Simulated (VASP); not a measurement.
# Al (P6/mmm) in VASP: notebook

Runs on Al. Level: PBE. Tasks: single point.

All numbers are computed with VASP 6.6.1; they aren't measurements. Logs are shortened: lines on timing, memory, paths and dates and some standing lists are left out, and cuts for length are marked.

### 1 The cell of the first run

The structure is hexagonal, space group P6/mmm (No. 191). Conventional cell: a = 4.644 Å, b = 4.644 Å, c = 2.873 Å, α = 90.00°, β = 90.00°, γ = 120.00°. Al (site symmetry 6/mmm) has 14 Al at 2.87 to 3.04 Å within 3.8 Å. Al (site symmetry -6m2) has 11 Al at 2.68 to 3.04 Å within 3.5 Å.

This isn't the form of Al at room conditions, which is fcc.

### 2 Single point, PBE (17.89 Å³/atom)

The input, INCAR:

```
SYSTEM = Al
PREC = Accurate ; ENCUT = 500
EDIFF = 1E-6 ; ISMEAR = -1
SIGMA = 0.1 ; LREAL = .FALSE.
LASPH = .TRUE. ; NELM = 120
ALGO = Normal ; ISIF = 2
LWAVE = .FALSE. ; LCHARG = .FALSE.
GGA = PE ; NBANDS = 12
GGA_COMPAT = .FALSE.
```

The input, KPOINTS:

```
Automatic mesh
0
G
  9 9 12
  0 0 0
```

The input, POSCAR:

```
Al
1.0
    4.6441899178      0.0000000000      0.0000000000
   -2.3220949589      4.0219864488      0.0000000000
    0.0000000000      0.0000000000      2.8734662669
Al
3
Direct
    1.0000000000      0.0000000000      0.0000000000
    0.3333333333      0.6666666667      0.5000000000
    0.6666666667      0.3333333333      0.5000000000
```

Potentials or basis: VASP PAW PBE potentials, release 64 (Al).

Launch:

```
$ cat potpaw_PBE.64/Al/POTCAR > POTCAR
$ mpirun -np 1 vasp_std > vasp.out
```

OUTCAR:

```text
SYSTEM = Al
   PREC = Accurate
   ENCUT = 500
   EDIFF = 1E-6
   ISMEAR = -1
   LREAL = .FALSE.
   LASPH = .TRUE.
   NELM = 120
   ISIF = 2
   GGA = PE

 ion  position               nearest neighbor table
   1  0.000  0.000  0.000-   2 3.04   3 3.04   2 3.04   3 3.04   2 3.04   2 3.04   3 3.04   3 3.04
                             3 3.04   3 3.04   2 3.04   2 3.04
   2  0.333  0.667  0.500-   3 2.68   3 2.68   3 2.68   1 3.04   1 3.04   1 3.04   1 3.04   1 3.04
                             1 3.04
   3  0.667  0.333  0.500-   2 2.68   2 2.68   2 2.68   1 3.04   1 3.04   1 3.04   1 3.04   1 3.04
                             1 3.04

  LATTYP: Found a hexagonal cell.
 ALAT       =     4.6441899178
 C/A-ratio  =     0.6187228166

  Lattice vectors:

 A1 = (   4.6441899178,   0.0000000000,   0.0000000000)
 A2 = (  -2.3220949589,   4.0219864488,   0.0000000000)
 A3 = (   0.0000000000,   0.0000000000,   2.8734662669)

Analysis of symmetry for initial positions (statically):
=====================================================================
 Subroutine PRICEL returns:
 Original cell was already a primitive cell.

 Routine SETGRP: Setting up the symmetry group for a
 hexagonal supercell.

 Subroutine GETGRP returns: Found 24 space group operations
 (whereof 24 operations were pure point group operations)
 out of a pool of 24 trial point group operations.

The static configuration has the point symmetry D_6h.

Analysis of symmetry for dynamics (positions and initial velocities):
=====================================================================
 Subroutine PRICEL returns:
 Original cell was already a primitive cell.

 Routine SETGRP: Setting up the symmetry group for a
 hexagonal supercell.

 Subroutine GETGRP returns: Found 24 space group operations
 (whereof 24 operations were pure point group operations)
 out of a pool of 24 trial point group operations.

The dynamic configuration has the point symmetry D_6h.

 Subroutine INISYM returns: Found 24 space group operations
 (whereof 24 operations are pure point group operations),
 and found     1 'primitive' translations

----------------------------------------------------------------------------------------

                                     Primitive cell

  volume of cell :      53.6731

  direct lattice vectors                    reciprocal lattice vectors
     4.644189918  0.000000000  0.000000000     0.215322805  0.124316679  0.000000000
    -2.322094959  4.021986449  0.000000000     0.000000000  0.248633359  0.000000000
[... 99 lines left out ...]
   NUPDOWN=      -1.0000    fix difference up-down
   EMIN   =  10.00;   EMAX   =-10.00  energy-range for DOS
   EFERMI =   0.00;   METHOD = LEGACY
   ISMEAR =    -1;   SIGMA  =   0.10  broadening in eV -4-tet -1-fermi 0-gaus
   EFERMI_NEDOS =   21; number of points for ismear=-14 and -15
   IALGO  =     38    algorithm
   IMIX   =      4    mixing-type and parameters
     AMIX     =   0.40;   BMIX     =  1.00
     AMIX_MAG =   1.60;   BMIX_MAG =  1.00
  volume/ion in A,a.u.               =      17.89       120.73
  Fermi-wavevector in a.u.,A,eV,Ry     =   0.902755  1.705960 11.088304  0.814967
  Thomas-Fermi vector in A             =   2.025998
   LORBIT       =      0    0 simple, 1 ext, 2 COOP (PROOUT), +10 PAW based schemes
   GGA     = PE    functional components
   LHFCALC =     F    Hartree Fock is set to
   AEXX    =    0.0000 exact exchange contribution
   IVDW    =     0    specifies the selected vdW correction
   LEPSILON=     F    determine dielectric tensor
   LRPA    =     F    only Hartree local field effects (RPA)
 non-spin polarized calculation
  energy-cutoff  :      500.00
  volume of cell :       53.67
 maximum number of plane-waves:      1402
 NGX is ok and might be reduce to    36
   NGX = 17   NGY = 17   NGZ = 11

 number of electron       9.0000000 magnetization

 Free energy of the ion-electron system (eV)
  ---------------------------------------------------
  ext. energy  EPLUGINS =         0.00000000
  ---------------------------------------------------
  free energy    TOTEN  =       -10.89060527 eV

  energy without entropy =      -10.84472194  energy(sigma->0) =      -10.86766361

 E-fermi :   7.1125     XC(G=0):  -9.9034

 val. band max:        7.0982399455   @ k =   0.2222   0.0000   0.4167
 cond. band min:       7.1299490108   @ k =   0.2222   0.1111   0.3333
 fundamental gap:      0.0317090653
 Fermi energy:         7.1124801838

 k-point     1 :       0.0000    0.0000    0.0000
  band No.  band energies     occupation
      1      -3.4144      2.00000
      2       5.2427      2.00000
      3       5.2427      2.00000
      4       5.3471      2.00000
      5       5.3471      2.00000
      6       5.8555      1.99999
      7       5.9660      1.99998
      8      13.1858      0.00000
      9      14.2077      0.00000
     10      20.3649      0.00000
     11      20.5711      0.00000
     12      20.6506      0.00000
[... 331 lines left out ...]
 k-point    24 :       0.3333    0.3333    0.0833
  band No.  band energies     occupation
      1      -0.2963      2.00000
      2      -0.2577      2.00000
      3      -0.2577      2.00000
      4       8.3229      0.00001
      5       8.5378      0.00000
      6       8.5378      0.00000
      7      13.5301      0.00000
      8      13.5301      0.00000
      9      13.7800      0.00000
     10      16.3828      0.00000
     11      16.3828      0.00000
     12      16.5779      0.00000

 [... further k-points ...]

------------------------ aborting loop because EDIFF is reached ----------------------------------------

  FORCE on cell =-STRESS in cart. coord.  units (eV):
  Direction    XX          YY          ZZ          XY          YZ          ZX
  --------------------------------------------------------------------------------------
  -------------------------------------------------------------------------------------
  Total       -0.6031224     -0.6031224     -1.1413593      0.0000000      0.0000000      0.0000000
  in kB      -18.0036014    -18.0036014    -34.0703249      0.0000000      0.0000000      0.0000000
  external PRESSURE =     -23.3591759 kB  Pullay stress =       0.0000000 kB

 VOLUME and BASIS-vectors are now :
 -----------------------------------------------------------------------------
  energy-cutoff  :      500.00
  volume of cell :       53.67
      direct lattice vectors                 reciprocal lattice vectors
     4.644189918  0.000000000  0.000000000     0.215322805  0.124316679  0.000000000
    -2.322094959  4.021986449  0.000000000     0.000000000  0.248633359  0.000000000
     0.000000000  0.000000000  2.873466267     0.000000000  0.000000000  0.348011742

 POSITION                                       TOTAL-FORCE (eV/Angst)
 -----------------------------------------------------------------------------------
      0.00000      0.00000      0.00000         0.000000      0.000000      0.000000
     -0.00000      2.68132      1.43673         0.000000      0.000000      0.000000
      2.32209      1.34066      1.43673        -0.000000     -0.000000      0.000000
 -----------------------------------------------------------------------------------
    total drift:                               -0.000000     -0.000000     -0.000000

  FREE ENERGIE OF THE ION-ELECTRON SYSTEM (eV)
  ---------------------------------------------------
  free  energy   TOTEN  =       -10.8906052710 eV

  energy  without entropy=      -10.8447219397  energy(sigma->0) =      -10.86766361
```

stdout:

```text
POSCAR found type information on POSCAR Al
 POSCAR found :  1 types and       3 ions
 scaLAPACK will be used
 LDA part: xc-table for (Slater+PW92), standard interpolation
 POSCAR, INCAR and KPOINTS ok, starting setup
 FFT: planning ... GRIDC
 FFT: planning ... GRID_SOFT
 FFT: planning ... GRID
 WAVECAR not read
 entering main loop
```

It took 26 s on 1 thread of Intel Xeon Platinum 8488C (Sapphire Rapids), shared host; peak memory 0.18 GiB.

Results:

- Free energy: -10.8906 eV
- Pressure: -2.3 GPa
- Band gap on the k mesh: zero (an odd number of electrons rules out a gap without spin polarisation)

Stress tensor (GPa, compression positive):
```
-1.80  0.00  0.00
 0.00 -1.80  0.00
 0.00  0.00 -3.41
```

### 3 Single point, PBE (18.58 Å³/atom)

This run uses another cell than the first one, of 18.58 Å³/atom.

The input, INCAR:

```
ALGO     = Normal         # electronic algorithm
EDIFF    = 1E-6           # SCF threshold, eV
ENCUT    = 500            # plane-wave cutoff, eV
GGA      = PE             # functional
GGA_COMPAT= F            
ISIF     = 2              # what is computed and relaxed
ISMEAR   = -1             # smearing method
LASPH    = T              # aspherical terms in the spheres
LCHARG   = F              # write CHGCAR
LREAL    = F              # projectors in reciprocal space
LWAVE    = F              # write WAVECAR
NBANDS   = 12             # bands
NELM     = 120            # most SCF steps
PREC     = Accurate       # precision mode
SIGMA    = 0.1            # smearing width, eV
```

The input, KPOINTS:

```
k-points
0
Gamma
  9 9 12
```

The input, POSCAR:

```
Al
1.0
    4.7029833734      0.0000000000      0.0000000000
   -2.3514916867      4.0729030749      0.0000000000
    0.0000000000      0.0000000000      2.9098431193
Al
3
Direct
    1.0000000000      0.0000000000      0.0000000000
    0.3333333333      0.6666666667      0.5000000000
    0.6666666667      0.3333333333      0.5000000000
```

Potentials or basis: VASP PAW PBE potentials, release 64 (Al).

Launch:

```
$ cat potpaw_PBE.64/Al/POTCAR > POTCAR
$ mpirun -np 1 vasp_std > vasp.out
```

Run time: 24 s. Hardware: 1 thread of Intel Xeon Platinum 8488C (Sapphire Rapids), shared host; peak memory 0.19 GiB.

The run converged. Its results:

```yaml
Free_energy: -10.8474 eV
Pressure: -4.3 GPa
Band_gap_on_the_k_mesh: zero (an odd number of electrons rules out a gap without spin polarisation)
```

Stress tensor (GPa, compression positive):
```
-3.88  0.00  0.00
 0.00 -3.88  0.00
 0.00  0.00 -5.20
```

Levels at points of the mesh, in eV from the Fermi level:
```
           k point  band 1  band 2  band 3  band 4  band 5  band 6  band 7  band 8  band 9
(0.00, 0.00, 0.00)  -10.27   -1.78   -1.78   -1.67   -1.67   -1.33   -1.22    5.90    6.96
(0.00, 0.00, 0.50)   -6.30   -5.60    1.32    1.32    1.99    2.31    2.31    2.31    2.58
```

Caveat: the cell stands under tension.

The gap in the log of VASP goes by the Fermi energy; the results here count the filled bands.